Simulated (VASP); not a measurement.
# HfO2 (a.b) (Fm-3m) in VASP: a series of runs

Runs on HfO2 (a.b). Level: PBEsol. Tasks: single point.

All numbers are computed with VASP 6.6.1; they aren't measurements. Logs are shortened: lines on timing, memory, paths and dates and some standing lists are left out, and cuts for length are marked.

### Step 1. The cell of the first run

Symmetry: Fm-3m, No. 225, cubic system. Conventional cell: a = 5.045 Å, b = 5.045 Å, c = 5.045 Å, α = 90.00°, β = 90.00°, γ = 90.00°. Within 2.9 Å of Hf (site symmetry m-3m) lie 8 O at 2.18 Å. Within 2.9 Å of O (site symmetry -43m) lie 4 Hf at 2.18 Å and 6 O at 2.52 Å.

### Step 2. Single point, PBEsol

INCAR reads:

```
ALGO = Normal
EDIFF = 1E-6
ENCUT = 600
GGA = PS
GGA_COMPAT = F
ISIF = 2
ISMEAR = 0
LASPH = T
LCHARG = T
LELF = T
LREAL = F
LVHAR = T
LWAVE = F
NBANDS = 18
NELM = 120
PREC = Accurate
SIGMA = 0.02
```

KPOINTS reads:

```
k-points
0
Gamma
  8 8 8
```

POSCAR reads:

```
HfO2
1.0
    0.0000000000      2.5222516844      2.5222516844
    2.5222516844      0.0000000000      2.5222516844
    2.5222516844      2.5222516844      0.0000000000
Hf O
1 2
Direct
    0.0000000000      0.0000000000      0.0000000000
    0.2500000000      0.2500000000      0.2500000000
    0.7500000000      0.7500000000      0.7500000000
```

Potentials or basis: VASP PAW PBE potentials, release 64 (Hf_pv, O).

Run with:

```sh
$ cat potpaw_PBE.64/Hf_pv/POTCAR potpaw_PBE.64/O/POTCAR > POTCAR
$ mpirun -np 1 vasp_std > vasp.out
```

OUTCAR:

```text
EDIFF = 1E-6
   ENCUT = 600
   GGA = PS
   ISIF = 2
   ISMEAR = 0
   LASPH = T
   LREAL = F
   NELM = 120
   PREC = Accurate

 ion  position               nearest neighbor table
   1  0.000  0.000  0.000-   3 2.18   3 2.18   3 2.18   2 2.18   3 2.18   2 2.18   2 2.18   2 2.18

   2  0.250  0.250  0.250-   1 2.18   1 2.18   1 2.18   1 2.18
   3  0.750  0.750  0.750-   1 2.18   1 2.18   1 2.18   1 2.18

  LATTYP: Found a face centered cubic cell.
 ALAT       =     5.0445033688

  Lattice vectors:

 A1 = (   0.0000000000,   2.5222516844,   2.5222516844)
 A2 = (   2.5222516844,   0.0000000000,   2.5222516844)
 A3 = (   2.5222516844,   2.5222516844,   0.0000000000)

Analysis of symmetry for initial positions (statically):
=====================================================================
 Subroutine PRICEL returns:
 Original cell was already a primitive cell.

 Routine SETGRP: Setting up the symmetry group for a
 face centered cubic supercell.

 Subroutine GETGRP returns: Found 48 space group operations
 (whereof 48 operations were pure point group operations)
 out of a pool of 48 trial point group operations.

The static configuration has the point symmetry O_h .

Analysis of symmetry for dynamics (positions and initial velocities):
=====================================================================
 Subroutine PRICEL returns:
 Original cell was already a primitive cell.

 Routine SETGRP: Setting up the symmetry group for a
 face centered cubic supercell.

 Subroutine GETGRP returns: Found 48 space group operations
 (whereof 48 operations were pure point group operations)
 out of a pool of 48 trial point group operations.

The dynamic configuration has the point symmetry O_h .

 Subroutine INISYM returns: Found 48 space group operations
 (whereof 48 operations are pure point group operations),
 and found     1 'primitive' translations

----------------------------------------------------------------------------------------

                                     Primitive cell

  volume of cell :      32.0919

  direct lattice vectors                    reciprocal lattice vectors
     0.000000000  2.522251684  2.522251684    -0.198235570  0.198235570  0.198235570
     2.522251684  0.000000000  2.522251684     0.198235570 -0.198235570  0.198235570
     2.522251684  2.522251684  0.000000000     0.198235570  0.198235570 -0.198235570

  length of vectors
     3.567002540  3.567002540  3.567002540     0.343354079  0.343354079  0.343354079

  position of ions in fractional coordinates (direct lattice)
     0.000000000  0.000000000  0.000000000
     0.250000000  0.250000000  0.250000000
     0.750000000  0.750000000  0.750000000

  ion indices of the primitive-cell ions
   primitive index   ion index
                 1           1
                 2           2
                 3           3

----------------------------------------------------------------------------------------

 KPOINTS: k-points

Automatic generation of k-mesh.
 Grid dimensions read from file:
 generate k-points for:    8    8    8

 Generating k-lattice:

  Cartesian coordinates                     Fractional coordinates (reciprocal lattice)
    -0.024779446  0.024779446  0.024779446     0.125000000  0.000000000  0.000000000
     0.024779446 -0.024779446  0.024779446     0.000000000  0.125000000  0.000000000
     0.024779446  0.024779446 -0.024779446     0.000000000  0.000000000  0.125000000

  Length of vectors
     0.042919260  0.042919260  0.042919260

  Shift w.r.t. Gamma in fractional coordinates (k-lattice)
     0.000000000  0.000000000  0.000000000

 Subroutine IBZKPT returns following result:
 ===========================================

 Found     29 irreducible k-points:

 Following reciprocal coordinates:
            Coordinates               Weight
  0.000000  0.000000  0.000000      1.000000
  0.125000  0.000000  0.000000      8.000000
  0.250000  0.000000  0.000000      8.000000
  0.375000  0.000000  0.000000      8.000000
  0.500000  0.000000  0.000000      4.000000
  0.125000  0.125000  0.000000      6.000000
[... 16 lines left out ...]
  0.500000  0.250000  0.125000     48.000000
 -0.375000  0.250000  0.125000     24.000000
 [... further k-points ...]
   k-points           NKPTS =     29   k-points in BZ     NKDIM =     29   number of bands    NBANDS=     18
   number of dos      NEDOS =    301   number of ions     NIONS =      3
   total plane-waves  NPLWV =  21952
   dimension x,y,z NGX =    28 NGY =   28 NGZ =   28
   dimension x,y,z NGXF=    56 NGYF=   56 NGZF=   56
   ions per type =               1   2
   NGX,Y,Z   is equivalent  to a cutoff of  13.05, 13.05, 13.05 a.u.
   NGXF,Y,Z  is equivalent  to a cutoff of  26.10, 26.10, 26.10 a.u.
 SYSTEM =  unknown system
   PREC   = accura    normal or accurate (medium, high low for compatibility)
   ISTART =      0    job   : 0-new  1-cont  2-samecut
   ICHARG =      2    charge: 1-file 2-atom 10-const
   ISPIN  =      1    spin polarized calculation?
   LNONCOLLINEAR =      F non collinear calculations
   LSORBIT =      F    spin-orbit coupling
   LASPH  =      T    aspherical Exc in radial PAW
   ENCUT  =  600.0 eV  44.10 Ry    6.64 a.u.   7.12  7.12  7.12*2*pi/ulx,y,z
   NELM   =    120;   NELMIN=  2; NELMDL= -5     # of ELM steps
   EDIFF  = 0.1E-05   stopping-criterion for ELM
   LREAL  =      F    real-space projection
   EDIFFG = 0.1E-04   stopping-criterion for IOM
   NSW    =      0    number of steps for IOM
   IBRION =     -1    ionic relax: 0-MD 1-quasi-New 2-CG
   NFREE  =      0    steps in history (QN), initial steepest desc. (CG)
   ISIF   =      2    stress and relaxation
   ISYM   =      2    0-nonsym 1-usesym 2-fastsym
   POTIM  = 0.5000    time-step for ionic-motion
   TEBEG  =    0.0;   TEEND  =   0.0 temperature during run
   PSTRESS=    0.0 pullay stress
   NELECT =      22.0000    total number of electrons
   NUPDOWN=      -1.0000    fix difference up-down
   EMIN   =  10.00;   EMAX   =-10.00  energy-range for DOS
   EFERMI =   0.00;   METHOD = LEGACY
   ISMEAR =     0;   SIGMA  =   0.02  broadening in eV -4-tet -1-fermi 0-gaus
   EFERMI_NEDOS =   21; number of points for ismear=-14 and -15
   IALGO  =     38    algorithm
   IMIX   =      4    mixing-type and parameters
     AMIX     =   0.40;   BMIX     =  1.00
     AMIX_MAG =   1.60;   BMIX_MAG =  1.00
  volume/ion in A,a.u.               =      10.70        72.19
  Fermi-wavevector in a.u.,A,eV,Ry     =   1.443502  2.727823 28.350422  2.083697
  Thomas-Fermi vector in A             =   2.561902
   LORBIT       =      0    0 simple, 1 ext, 2 COOP (PROOUT), +10 PAW based schemes
   GGA     = PS    functional components
   LHFCALC =     F    Hartree Fock is set to
   AEXX    =    0.0000 exact exchange contribution
   IVDW    =     0    specifies the selected vdW correction
   LEPSILON=     F    determine dielectric tensor
   LRPA    =     F    only Hartree local field effects (RPA)
 non-spin polarized calculation
 Gauss-broadening in eV      SIGMA  =   0.02
  energy-cutoff  :      600.00
  volume of cell :       32.09
 maximum number of plane-waves:      1090
   NGX = 15   NGY = 15   NGZ = 15

 number of electron      21.9999993 magnetization

 Free energy of the ion-electron system (eV)
  ---------------------------------------------------
  ext. energy  EPLUGINS =         0.00000000
  ---------------------------------------------------
  free energy    TOTEN  =       -31.63686653 eV

  energy without entropy =      -31.63686653  energy(sigma->0) =      -31.63686653

 E-fermi :   4.4287     XC(G=0): -12.1855

 val. band max:        4.2598122299   @ k =   0.5000   0.5000   0.0000
 cond. band min:       7.9710843902   @ k =   0.5000   0.5000   0.0000
 fundamental gap:      3.7112721604
 Fermi energy:         4.4286923973

 k-point     1 :       0.0000    0.0000    0.0000
  band No.  band energies     occupation
      1     -25.2966      2.00000
      2     -25.2966      2.00000
      3     -25.2966      2.00000
      4     -14.5232      2.00000
      5     -11.3473      2.00000
      6      -1.2354      2.00000
[... 10 lines left out ...]
     17      14.8700      0.00000
     18      17.9366      0.00000

 k-point     2 :       0.1250    0.0000    0.0000
  band No.  band energies     occupation
      1     -25.3708      2.00000
      2     -25.3046      2.00000
      3     -25.3046      2.00000
      4     -14.3029      2.00000
      5     -11.5279      2.00000
      6      -1.0808      2.00000
[... 10 lines left out ...]
     17      14.5880      0.00000
     18      17.7733      0.00000

 k-point     3 :       0.2500    0.0000    0.0000
  band No.  band energies     occupation
      1     -25.5425      2.00000
      2     -25.3239      2.00000
      3     -25.3239      2.00000
      4     -13.7842      2.00000
      5     -11.8866      2.00000
      6      -0.7001      2.00000
[... 10 lines left out ...]
     17      14.0912      0.00000
     18      16.9008      0.00000

 k-point     4 :       0.3750    0.0000    0.0000
  band No.  band energies     occupation
      1     -25.7047      2.00000
      2     -25.3430      2.00000
      3     -25.3430      2.00000
      4     -13.3505      2.00000
      5     -12.0758      2.00000
      6      -0.3254      2.00000
[... 10 lines left out ...]
     17      13.8279      0.00000
     18      16.4851      0.00000

 k-point     5 :       0.5000    0.0000    0.0000
  band No.  band energies     occupation
      1     -25.7693      2.00000
      2     -25.3509      2.00000
      3     -25.3509      2.00000
      4     -13.2423      2.00000
      5     -12.0580      2.00000
      6      -0.1823      2.00000
[... 10 lines left out ...]
     17      13.7881      0.00000
     18      16.8757      0.00000

 k-point     6 :       0.1250    0.1250    0.0000
  band No.  band energies     occupation
      1     -25.3770      2.00000
      2     -25.3165      2.00000
      3     -25.3165      2.00000
      4     -14.2251      2.00000
      5     -11.5891      2.00000
      6      -1.0580      2.00000
[... 10 lines left out ...]
     17      14.5287      0.00000
     18      17.6662      0.00000

 k-point     7 :       0.2500    0.1250    0.0000
  band No.  band energies     occupation
      1     -25.5039      2.00000
      2     -25.3384      2.00000
      3     -25.3373      2.00000
      4     -13.7888      2.00000
      5     -11.8933      2.00000
      6      -0.7697      2.00000
[... 10 lines left out ...]
     17      14.1758      0.00000
     18      17.3885      0.00000

 k-point     8 :       0.3750    0.1250    0.0000
  band No.  band energies     occupation
      1     -25.6551      2.00000
      2     -25.3698      2.00000
      3     -25.3576      2.00000
      4     -13.2937      2.00000
      5     -12.1455      2.00000
      6      -0.4493      2.00000
[... 10 lines left out ...]
     17      14.3824      0.00000
     18      16.8625      0.00000
[... 229 lines left out ...]
     17      16.3344      0.00000
     18      17.8228      0.00000

 k-point    20 :      -0.3750    0.3750    0.0000
  band No.  band energies     occupation
      1     -25.6974      2.00000
      2     -25.5478      2.00000
      3     -25.4052      2.00000
      4     -12.6305      2.00000
      5     -12.3260      2.00000
      6      -1.7232      2.00000
[... 10 lines left out ...]
     17      16.8227      0.00000
     18      17.7662      0.00000

 k-point    21 :       0.5000    0.5000    0.0000
  band No.  band energies     occupation
      1     -25.7959      2.00000
      2     -25.4313      2.00000
      3     -25.4313      2.00000
      4     -12.7043      2.00000
      5     -12.2265      2.00000
      6      -2.4064      2.00000
[... 10 lines left out ...]
     17      17.5011      0.00000
     18      17.7611      0.00000

 k-point    22 :       0.3750    0.2500    0.1250
  band No.  band energies     occupation
      1     -25.5943      2.00000
      2     -25.4022      2.00000
      3     -25.3486      2.00000
      4     -13.3349      2.00000
      5     -12.1572      2.00000
      6      -0.6975      2.00000
[... 10 lines left out ...]
     17      14.1799      0.00000
     18      17.4740      0.00000

 k-point    23 :       0.5000    0.2500    0.1250
  band No.  band energies     occupation
      1     -25.6737      2.00000
      2     -25.4628      2.00000
      3     -25.3704      2.00000
      4     -12.9364      2.00000
      5     -12.3050      2.00000
      6      -0.7104      2.00000
[... 10 lines left out ...]
     17      15.0202      0.00000
     18      17.3548      0.00000

 k-point    24 :      -0.3750    0.2500    0.1250
  band No.  band energies     occupation
      1     -25.7047      2.00000
      2     -25.4869      2.00000
      3     -25.3813      2.00000
      4     -12.8570      2.00000
      5     -12.2618      2.00000
      6      -0.7156      2.00000
[... 10 lines left out ...]
     17      15.1648      0.00000
     18      17.3781      0.00000

 [... further k-points ...]
[... 5 lines left out ...]
  --------------------------------------------------------------------------------------
  -------------------------------------------------------------------------------------
  Total       -0.8083979     -0.8083979     -0.8083979      0.0000000     -0.0000000      0.0000000
  in kB      -40.3590094    -40.3590094    -40.3590094      0.0000000     -0.0000000      0.0000000
  external PRESSURE =     -40.3590094 kB  Pullay stress =       0.0000000 kB

 VOLUME and BASIS-vectors are now :
 -----------------------------------------------------------------------------
  energy-cutoff  :      600.00
  volume of cell :       32.09
      direct lattice vectors                 reciprocal lattice vectors
     0.000000000  2.522251684  2.522251684    -0.198235570  0.198235570  0.198235570
     2.522251684  0.000000000  2.522251684     0.198235570 -0.198235570  0.198235570
     2.522251684  2.522251684  0.000000000     0.198235570  0.198235570 -0.198235570

 POSITION                                       TOTAL-FORCE (eV/Angst)
 -----------------------------------------------------------------------------------
      0.00000      0.00000      0.00000        -0.000000     -0.000000     -0.000000
      1.26113      1.26113      1.26113         0.000000      0.000000      0.000000
      3.78338      3.78338      3.78338        -0.000000     -0.000000     -0.000000
 -----------------------------------------------------------------------------------
    total drift:                                0.000000      0.000000      0.000000

  FREE ENERGIE OF THE ION-ELECTRON SYSTEM (eV)
  ---------------------------------------------------
  free  energy   TOTEN  =       -31.6368665318 eV

  energy  without entropy=      -31.6368665318  energy(sigma->0) =      -31.63686653
```

Run time: 19 s. Hardware: 1 thread of Intel Xeon Platinum 8259CL at 2.50GHz (Skylake/Cascade Lake), shared host; peak memory 0.16 GiB.

What came out:

* Free energy: -31.6369 eV
* Pressure: -4.0 GPa
* Band gap on the k mesh: 3.71 eV, direct

Levels at points of the mesh, in eV from the valence-band top:
| k point | band 9 | band 10 | band 11 | band 12 | band 13 | band 14 |
| --- | --- | --- | --- | --- | --- | --- |
| (0.00, 0.00, 0.00) | -0.62 | -0.62 | -0.62 | 3.82 | 3.82 | 5.77 |
| (0.50, 0.00, 0.00) | -2.81 | -1.87 | -1.87 | 4.58 | 4.58 | 7.10 |
| (0.50, 0.50, 0.00) | -1.57 | -1.57 | 0.00 | 3.71 | 5.51 | 6.73 |

Caveat: the PAW data sets were made with another functional, which shifts forces and pressure a little; spin-orbit coupling is left out, which moves the levels of the heavy elements. A k mesh can miss the band edges.

### Step 3. Single point, PBEsol

INCAR reads:

```
SYSTEM = HfO2
  ALGO = Normal
  EDIFF = 1E-6
  ENCUT = 600
  GGA = PS
  GGA_COMPAT = .FALSE.
  ISIF = 2
  ISMEAR = 0
  LASPH = .TRUE.
  LCHARG = .FALSE.
  LREAL = .FALSE.
  LWAVE = .FALSE.
  NBANDS = 18
  NELM = 120
  PREC = Accurate
  SIGMA = 0.02
```

KPOINTS reads:

```
k-points
0
G
  8 8 8
  0 0 0
```

POSCAR is that of step 2.

Potentials or basis: VASP PAW PBE potentials, release 64 (Hf_pv, O).

Run with:

```sh
$ cat potpaw_PBE.64/Hf_pv/POTCAR potpaw_PBE.64/O/POTCAR > POTCAR
$ mpirun -np 1 vasp_std > vasp.out
```

Wall time 19 s (1 thread of Intel Xeon Platinum 8259CL at 2.50GHz (Skylake/Cascade Lake), shared host); peak memory 0.17 GiB.

It converged, with:

| Property | Result |
| --- | --- |
| Free energy | -31.6369 eV |
| Pressure | -4.0 GPa |
| Band gap on the k mesh | 3.71 eV, direct |

Levels at points of the mesh, in eV from the valence-band top:
```csv
k point,band 9,band 10,band 11,band 12,band 13,band 14
"(0.00, 0.00, 0.00)",-0.62,-0.62,-0.62,3.82,3.82,5.77
"(0.50, 0.00, 0.00)",-2.81,-1.87,-1.87,4.58,4.58,7.10
"(0.50, 0.50, 0.00)",-1.57,-1.57,0.00,3.71,5.51,6.73
```

Caveat: the PAW data sets were made with another functional, which shifts forces and pressure a little; spin-orbit coupling is left out, which moves the levels of the heavy elements. Expect the measured gap to be larger: semilocal functionals such as PBEsol lack the derivative discontinuity.
